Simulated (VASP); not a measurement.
# LaSn7O15 (a cell with a defect) in VASP: a series of runs

LaSn7O15 (a cell with a defect) is run at these levels: PBE; tasks: single point.

Everything below comes from runs of VASP 6.6.1. Logs are shortened: lines on timing, memory, paths and dates and some standing lists are left out, and cuts for length are marked.

### Step 1. The cell of the first run

The cell holds a defect, 23 atoms: a = 6.827 Å, b = 6.827 Å, c = 6.476 Å, α = 90.00°, β = 90.00°, γ = 90.00°.

### Step 2. Single point, PBE

Input file INCAR:

```
SYSTEM = LaSn7O15
ALGO = Normal
EDIFF = 1E-6
ENCUT = 520
GGA = PE
GGA_COMPAT = .FALSE.
ISIF = 2
ISMEAR = -1
LASPH = .TRUE.
LCHARG = .FALSE.
LMAXMIX = 6
LREAL = .FALSE.
LWAVE = .FALSE.
NBANDS = 116
NELECT = 198.0
NELM = 200
PREC = Accurate
SIGMA = 0.01
```

Input file KPOINTS:

```
k-points
0
G
  1 1 1
  0 0 0
```

Input file POSCAR:

```
LaSn7O15
1.0
    4.8274600300      4.8274600300      0.0000000000
   -4.8274600300      4.8274600300      0.0000000000
    0.0000000000      0.0000000000      6.4759066800
Sn O La
7 15 1
Direct
   -0.0127841556      0.5184361930      0.2280403460
    0.5143190176     -0.0203549070      0.2445535549
   -0.0005791866      0.0080742253     -0.0012509445
    0.5145393198      0.5011179761      0.0010945186
    0.0418527546      0.5187828557      0.7703095870
    0.4932675745     -0.0197175118      0.7571017067
    0.0015913130      0.0204090763      0.4992343404
   -0.0032734606      0.8165152017      0.2581518052
    0.5333338824      0.2773549634      0.2059612755
   -0.0304274917      0.2109665318      0.2449992068
    0.5539595322      0.6784177351      0.2546710571
    0.2997209694     -0.0297966216      0.0114921360
    0.8199033188      0.5189514744     -0.0271090997
    0.2096368471      0.5131206648      0.0232242383
    0.7039694744     -0.0448549545     -0.0105021587
    0.0171922708      0.8161298023      0.7396391327
    0.4904152464      0.2783283531      0.7952699528
    0.0063210259      0.2109021087      0.7537378534
    0.4780523268      0.6804755461      0.7504695852
    0.3117391942      0.0274143129      0.4926175063
    0.1306611543      0.4854038118      0.4878092221
    0.6922448822      0.0236734223      0.5085618374
    0.4829079859      0.4289228677      0.4985718849
```

Potentials or basis: VASP PAW PBE potentials, release 64 (Sn_d, O, La).

Command:

```console
$ cat potpaw_PBE.64/Sn_d/POTCAR potpaw_PBE.64/O/POTCAR potpaw_PBE.64/La/POTCAR > POTCAR
$ mpirun -np 1 vasp_gam > vasp.out
```

OUTCAR:

```text
SYSTEM = LaSn7O15
   EDIFF = 1E-6
   ENCUT = 520
   GGA = PE
   ISIF = 2
   ISMEAR = -1
   LASPH = .TRUE.
   LREAL = .FALSE.
   NELECT = 198.0
   NELM = 200
   PREC = Accurate

 ion  position               nearest neighbor table
   1  0.987  0.518  0.228-  21 1.96  13 2.01  14 2.02   8 2.05  10 2.11   5 2.99   5 3.53   4 3.55
                             3 3.66
   2  0.514  0.980  0.245-   9 2.05  11 2.08  12 2.10  15 2.11  22 2.12  20 2.14   6 3.16   6 3.32
                            23 3.49   4 3.63   3 3.68   7 3.72
   3  0.999  0.008  0.999-  15 2.05  12 2.07  18 2.11  10 2.12   8 2.13  16 2.13   7 3.24   7 3.24
                             1 3.66   5 3.66   2 3.68   6 3.72
   4  0.515  0.501  0.001-   9 2.03  17 2.03  19 2.05  11 2.06  14 2.09  13 2.10  23 3.27  23 3.30
                             1 3.55   5 3.56   2 3.63   6 3.64
   5  0.042  0.519  0.770-  21 1.94  14 2.00  13 2.00  16 2.05  18 2.12   1 2.99   1 3.53  23 3.54
                             4 3.56   3 3.66
   6  0.493  0.980  0.757-  17 2.05  19 2.05  15 2.09  12 2.11  22 2.13  20 2.14   2 3.16   2 3.32
                            23 3.49   4 3.64   3 3.72
   7  0.002  0.020  0.499-   8 2.09  16 2.09  18 2.10  10 2.11  22 2.11  20 2.12   3 3.24   3 3.24
                             2 3.72
   8  0.997  0.817  0.258-   1 2.05   7 2.09   3 2.13
   9  0.533  0.277  0.206-   4 2.03   2 2.05  23 2.19
  10  0.970  0.211  0.245-   1 2.11   7 2.11   3 2.12
  11  0.554  0.678  0.255-   4 2.06   2 2.08  23 2.37
  12  0.300  0.970  0.011-   3 2.07   2 2.10   6 2.11
  13  0.820  0.519  0.973-   5 2.00   1 2.01   4 2.10
  14  0.210  0.513  0.023-   5 2.00   1 2.02   4 2.09
  15  0.704  0.955  0.989-   3 2.05   6 2.09   2 2.11
  16  0.017  0.816  0.740-   5 2.05   7 2.09   3 2.13
  17  0.490  0.278  0.795-   4 2.03   6 2.05  23 2.18
  18  0.006  0.211  0.754-   7 2.10   3 2.11   5 2.12
  19  0.478  0.680  0.750-   4 2.05   6 2.05  23 2.37
  20  0.312  0.027  0.493-   7 2.12   6 2.14   2 2.14
  21  0.131  0.485  0.488-   5 1.94   1 1.96  23 2.44
  22  0.692  0.024  0.509-   7 2.11   2 2.12   6 2.13
  23  0.483  0.429  0.499-  17 2.18   9 2.19  19 2.37  11 2.37  21 2.44   4 3.27   4 3.30   2 3.49
                             6 3.49   5 3.54

  LATTYP: Found a simple tetragonal cell.
 ALAT       =     6.8270594462
 C/A-ratio  =     0.9485645659

  Lattice vectors:

 A1 = (   4.8274600300,   4.8274600300,   0.0000000000)
 A2 = (  -4.8274600300,   4.8274600300,   0.0000000000)
 A3 = (   0.0000000000,   0.0000000000,   6.4759066800)

Analysis of symmetry for initial positions (statically):
=====================================================================
 Subroutine PRICEL returns:
 Original cell was already a primitive cell.

 Routine SETGRP: Setting up the symmetry group for a
 simple tetragonal supercell.

 Subroutine GETGRP returns: Found  1 space group operations
 (whereof  1 operations were pure point group operations)
 out of a pool of 16 trial point group operations.

The static configuration has the point symmetry C_1 .

Analysis of symmetry for dynamics (positions and initial velocities):
=====================================================================
 Subroutine PRICEL returns:
 Original cell was already a primitive cell.

 Routine SETGRP: Setting up the symmetry group for a
 simple tetragonal supercell.

 Subroutine GETGRP returns: Found  1 space group operations
 (whereof  1 operations were pure point group operations)
 out of a pool of 16 trial point group operations.

The dynamic configuration has the point symmetry C_1 .

 Subroutine INISYM returns: Found  1 space group operations
 (whereof  1 operations are pure point group operations),
 and found     1 'primitive' translations

----------------------------------------------------------------------------------------

                                     Primitive cell

  volume of cell :     301.8339

  direct lattice vectors                    reciprocal lattice vectors
     4.827460030  4.827460030  0.000000000     0.103574136  0.103574136  0.000000000
    -4.827460030  4.827460030  0.000000000    -0.103574136  0.103574136  0.000000000
     0.000000000  0.000000000  6.475906680     0.000000000  0.000000000  0.154418532

  length of vectors
     6.827059446  6.827059446  6.475906680     0.146475947  0.146475947  0.154418532

  position of ions in fractional coordinates (direct lattice)
     0.987215844  0.518436193  0.228040346
     0.514319018  0.979645093  0.244553555
     0.999420813  0.008074225  0.998749055
     0.514539320  0.501117976  0.001094519
     0.041852755  0.518782856  0.770309587
     0.493267575  0.980282488  0.757101707
[... 15 lines left out ...]
     0.692244882  0.023673422  0.508561837
     0.482907986  0.428922868  0.498571885

  ion indices of the primitive-cell ions
   primitive index   ion index
                 1           1
                 2           2
                 3           3
                 4           4
                 5           5
                 6           6
[... 15 lines left out ...]
                22          22
                23          23

----------------------------------------------------------------------------------------

 KPOINTS: k-points

Automatic generation of k-mesh.
 Grid dimensions read from file:
 generate k-points for:    1    1    1

 Generating k-lattice:

  Cartesian coordinates                     Fractional coordinates (reciprocal lattice)
     0.103574136  0.103574136  0.000000000     1.000000000  0.000000000  0.000000000
    -0.103574136  0.103574136  0.000000000     0.000000000  1.000000000  0.000000000
     0.000000000  0.000000000  0.154418532     0.000000000  0.000000000  1.000000000

  Length of vectors
     0.146475947  0.146475947  0.154418532

  Shift w.r.t. Gamma in fractional coordinates (k-lattice)
     0.000000000  0.000000000  0.000000000

 Subroutine IBZKPT returns following result:
 ===========================================

 Found      1 irreducible k-points:

 Following reciprocal coordinates:
            Coordinates               Weight
  0.000000  0.000000  0.000000      1.000000
   k-points           NKPTS =      1   k-points in BZ     NKDIM =      1   number of bands    NBANDS=    116
   number of dos      NEDOS =    301   number of ions     NIONS =     23
   total plane-waves  NPLWV = 139968
   dimension x,y,z NGX =    54 NGY =   54 NGZ =   48
   dimension x,y,z NGXF=   108 NGYF=  108 NGZF=   96
   ions per type =               7  15   1
   NGX,Y,Z   is equivalent  to a cutoff of  13.15, 13.15, 12.32 a.u.
   NGXF,Y,Z  is equivalent  to a cutoff of  26.30, 26.30, 24.64 a.u.
 SYSTEM =  LaSn7O15
   PREC   = accura    normal or accurate (medium, high low for compatibility)
   ISTART =      0    job   : 0-new  1-cont  2-samecut
   ICHARG =      2    charge: 1-file 2-atom 10-const
   ISPIN  =      1    spin polarized calculation?
   LNONCOLLINEAR =      F non collinear calculations
   LSORBIT =      F    spin-orbit coupling
   LASPH  =      T    aspherical Exc in radial PAW
   ENCUT  =  520.0 eV  38.22 Ry    6.18 a.u.  12.69 12.69 12.04*2*pi/ulx,y,z
   NELM   =    200;   NELMIN=  2; NELMDL= -5     # of ELM steps
   EDIFF  = 0.1E-05   stopping-criterion for ELM
   LREAL  =      F    real-space projection
   EDIFFG = 0.1E-04   stopping-criterion for IOM
   NSW    =      0    number of steps for IOM
   IBRION =     -1    ionic relax: 0-MD 1-quasi-New 2-CG
   NFREE  =      0    steps in history (QN), initial steepest desc. (CG)
   ISIF   =      2    stress and relaxation
   ISYM   =      2    0-nonsym 1-usesym 2-fastsym
   POTIM  = 0.5000    time-step for ionic-motion
   TEBEG  =    0.0;   TEEND  =   0.0 temperature during run
   PSTRESS=    0.0 pullay stress
   NELECT =     198.0000    total number of electrons
   NUPDOWN=      -1.0000    fix difference up-down
   EMIN   =  10.00;   EMAX   =-10.00  energy-range for DOS
   EFERMI =   0.00;   METHOD = LEGACY
   ISMEAR =    -1;   SIGMA  =   0.01  broadening in eV -4-tet -1-fermi 0-gaus
   EFERMI_NEDOS =   21; number of points for ismear=-14 and -15
   IALGO  =     38    algorithm
   IMIX   =      4    mixing-type and parameters
     AMIX     =   0.40;   BMIX     =  1.00
     AMIX_MAG =   1.60;   BMIX_MAG =  1.00
  volume/ion in A,a.u.               =      13.12        88.56
  Fermi-wavevector in a.u.,A,eV,Ry     =   1.422462  2.688063 27.529991  2.023397
  Thomas-Fermi vector in A             =   2.543163
   LORBIT       =      0    0 simple, 1 ext, 2 COOP (PROOUT), +10 PAW based schemes
   GGA     = PE    functional components
   LHFCALC =     F    Hartree Fock is set to
   AEXX    =    0.0000 exact exchange contribution
   IVDW    =     0    specifies the selected vdW correction
   LEPSILON=     F    determine dielectric tensor
   LRPA    =     F    only Hartree local field effects (RPA)
 non-spin polarized calculation
  energy-cutoff  :      520.00
  volume of cell :      301.83
 maximum number of plane-waves:      4061
 NGX is ok and might be reduce to    50
   NGX = 25   NGY = 25   NGZ = 25

 number of electron     198.0000018 magnetization

 Free energy of the ion-electron system (eV)
  ---------------------------------------------------
  ext. energy  EPLUGINS =         0.00000000
  ---------------------------------------------------
  free energy    TOTEN  =      -149.65824329 eV

  energy without entropy =     -149.65824329  energy(sigma->0) =     -149.65824329

 E-fermi :   6.0862     XC(G=0): -10.7598

 val. band max:        5.8828085976   @ k =   0.0000   0.0000   0.0000
 cond. band min:       6.2895429582   @ k =   0.0000   0.0000   0.0000
 fundamental gap:      0.4067343606
 Fermi energy:         6.0862464959

 k-point     1 :       0.0000    0.0000    0.0000
  band No.  band energies     occupation
      1     -23.7021      2.00000
      2     -16.1257      2.00000
      3     -15.7180      2.00000
      4     -15.2975      2.00000
      5     -15.2452      2.00000
      6     -15.1873      2.00000
[... 103 lines left out ...]
    110      11.4920      0.00000
    111      11.5075      0.00000
 [bands above 111 left out]

------------------------ aborting loop because EDIFF is reached ----------------------------------------

  FORCE on cell =-STRESS in cart. coord.  units (eV):
  Direction    XX          YY          ZZ          XY          YZ          ZX
  --------------------------------------------------------------------------------------
  -------------------------------------------------------------------------------------
  Total       -6.0011475     -3.7826502     15.3636950      3.8328322     -2.2310995     -2.1958062
  in kB      -31.8549504    -20.0788489     81.5526933     20.3452225    -11.8429958    -11.6556536
  external PRESSURE =       9.8729646 kB  Pullay stress =       0.0000000 kB

 VOLUME and BASIS-vectors are now :
 -----------------------------------------------------------------------------
  energy-cutoff  :      520.00
  volume of cell :      301.83
      direct lattice vectors                 reciprocal lattice vectors
     4.827460030  4.827460030  0.000000000     0.103574136  0.103574136  0.000000000
    -4.827460030  4.827460030  0.000000000    -0.103574136  0.103574136  0.000000000
     0.000000000  0.000000000  6.475906680     0.000000000  0.000000000  0.154418532

 POSITION                                       TOTAL-FORCE (eV/Angst)
 -----------------------------------------------------------------------------------
      2.26302      7.26848      1.47677         0.033023     -0.046788      0.054118
     -2.24634      7.21205      1.58371         0.017932      0.015343     -0.006505
      4.78569      4.86364      6.46781         0.047409      0.000361      0.013518
      0.06479      4.90305      0.00709        -0.011378      0.008586     -0.026937
     -2.30236      2.70645      4.98845        -0.053033     -0.145251      0.013620
     -2.35105      7.11350      4.90292         0.033001      0.056416     -0.010100
[... 15 lines left out ...]
      3.22750      3.45607      3.29340         0.029590      0.000506     -0.008757
      0.26061      4.40183      3.22870        -0.366026     -0.312911     -0.074211
 -----------------------------------------------------------------------------------
    total drift:                                0.000999      0.001049      0.000775

  FREE ENERGIE OF THE ION-ELECTRON SYSTEM (eV)
  ---------------------------------------------------
  free  energy   TOTEN  =      -149.6582432940 eV

  energy  without entropy=     -149.6582432927  energy(sigma->0) =     -149.65824329
```

Run time: 1.9 min. Hardware: 1 thread of Intel Xeon 8481C, shared host; peak memory 0.35 GiB.

What came out:

* Free energy: -149.6582 eV
* Largest force: 0.487 eV/Å

Forces in eV/Å, atoms in the order of the input:
```
Sn   0.033 -0.047  0.054
Sn   0.018  0.015 -0.007
Sn   0.047  0.000  0.014
Sn  -0.011  0.009 -0.027
Sn  -0.053 -0.145  0.014
Sn   0.033  0.056 -0.010
Sn   0.014 -0.023  0.008
O    0.035  0.008  0.027
O    0.055  0.056 -0.022
O    0.044  0.055  0.027
O   -0.037 -0.038  0.022
O    0.004  0.003 -0.001
O   -0.062 -0.061  0.057
O    0.030  0.007 -0.030
O    0.078  0.027  0.008
O    0.014  0.004  0.004
O    0.053  0.064 -0.053
O    0.003  0.017  0.007
O    0.028  0.074 -0.048
O   -0.050  0.081  0.003
O    0.062  0.149  0.038
O    0.030  0.001 -0.009
La  -0.366 -0.313 -0.074
```

Caveat: the k points lie up to 0.97 Å⁻¹ apart, too coarse for converged energies, forces and pressures; the cell carries a net charge on a neutralising background, which shifts energy and pressure; the cell is charged against a uniform background, so pressure and absolute levels hang on convention; spin-orbit coupling is left out, which moves the levels of the heavy elements.

### Step 3. Single point, PBE, collinear spin

Input file INCAR:

```
ALGO = Normal
EDIFF = 1E-6
ENCUT = 520
GGA = PE
GGA_COMPAT = False
ISIF = 2
ISMEAR = -1
ISPIN = 2
LASPH = True
LCHARG = True
LELF = True
LMAXMIX = 6
LORBIT = 11
LREAL = False
LVHAR = True
LWAVE = False
MAGMOM = 0.02 0.02 0.03 0.01 0.03 0.02 0.03 0.01 0 0.02 0.02 0.01 0.04 0.02 0.02 0.02 0.02 0.03 0.04 0.01 0.1 0.02 0.01
NBANDS = 120
NELM = 200
NUPDOWN = 1.0
PREC = Accurate
SIGMA = 0.01
```

Input file KPOINTS:

```
k-points
0
Gamma
  1 1 1
```

Input file POSCAR:

```
LaSn7O15
1.0
    4.8274600300      4.8274600300      0.0000000000
   -4.8274600300      4.8274600300      0.0000000000
    0.0000000000      0.0000000000      6.4759066800
Sn O La
7 15 1
Direct
    0.1093979022      0.5404488041      0.2434502345
    0.4689595535     -0.0271914214      0.2412306226
   -0.0080666644      0.0268560484      0.0074777174
    0.5036658999      0.4880431915     -0.0194854568
   -0.0541169680      0.5422811341      0.8018111218
    0.5137867501     -0.0227892099      0.7516030172
    0.0021661495      0.0283849062      0.5062101976
    0.0210283460      0.8315458802      0.2560802806
    0.4518115088      0.2800878706      0.2071504526
    0.0273344573      0.2231649756      0.2528310059
    0.4244783980      0.6564701686      0.2549568858
    0.2951628789     -0.0348413035     -0.0203398546
    0.8047448298      0.5161334293      0.0747637395
    0.2021703948      0.5208789890     -0.0503371985
    0.6874822328     -0.0276926166      0.0182479467
   -0.0228973413      0.8372754979      0.7561273258
    0.5107738821      0.2820681045      0.7578305622
   -0.0503769060      0.2236085837      0.7640244439
    0.5867546251      0.6695232027      0.7384413081
    0.3061939386     -0.0066859176      0.5127214094
   -0.0247394073      0.5049426582      0.5052742669
    0.6882270344      0.0320256406      0.4802261913
    0.6293830464      0.4139627232      0.4598102084
```

Potentials or basis: VASP PAW PBE potentials, release 64 (Sn_d, O, La).

Command:

```console
$ cat potpaw_PBE.64/Sn_d/POTCAR potpaw_PBE.64/O/POTCAR potpaw_PBE.64/La/POTCAR > POTCAR
$ mpirun -np 1 vasp_gam > vasp.out
```

Wall time 3.6 min (1 thread of Intel Xeon 8481C, shared host); peak memory 0.47 GiB.

Results (log left out):

| Item | Value |
| --- | --- |
| Free energy | -143.5999 eV |
| Pressure | 6.5 GPa |
| Largest force | 0.461 eV/Å |
| Net moment | 1.00 μB per cell |
| Site moments | Sn +0.11, +0.06, +0.04, +0.09, +0.05, +0.08 (each value once); O +0.01, +0.02, +0.04, +0.03 (each value once); La +0.01 μB |
| Valence electrons inside the program's atomic spheres | Sn 12.23, 12.21, 12.25, 12.30, 12.40, 12.20 (each value once); O 5.05, 5.06, 5.01, 4.99, 5.08, 5.04, 5.07, 5.09, 5.02 (each value once); La 8.67 |

Forces in eV/Å, atoms in the order of the input:
```
Sn   0.087  0.067  0.028
Sn   0.017  0.008  0.020
Sn   0.012  0.058  0.005
Sn  -0.003 -0.010  0.002
Sn  -0.071 -0.002  0.043
Sn   0.002  0.028 -0.016
Sn   0.006  0.007  0.019
O    0.017  0.018 -0.005
O   -0.012 -0.020  0.024
O    0.028  0.076  0.010
O   -0.001 -0.034  0.042
O    0.000 -0.027 -0.014
O   -0.020 -0.048  0.084
O    0.029  0.007 -0.060
O    0.033  0.026  0.015
O    0.013 -0.003  0.004
O    0.033  0.018 -0.085
O    0.017  0.032 -0.006
O    0.054  0.006 -0.038
O    0.035 -0.012  0.019
O   -0.339 -0.303 -0.079
O    0.009  0.024 -0.016
La   0.053  0.083  0.004
```

Stress tensor (GPa, compression positive):
```
 2.82  0.50  0.60
 0.50  5.01  2.36
 0.60  2.36 11.62
```

Caveat: the k points lie up to 0.97 Å⁻¹ apart, too coarse for converged energies, forces and pressures; spin-orbit coupling is left out, which moves the levels of the heavy elements; the total moment is fixed, so each spin has its own Fermi level and the state may be an excited one.
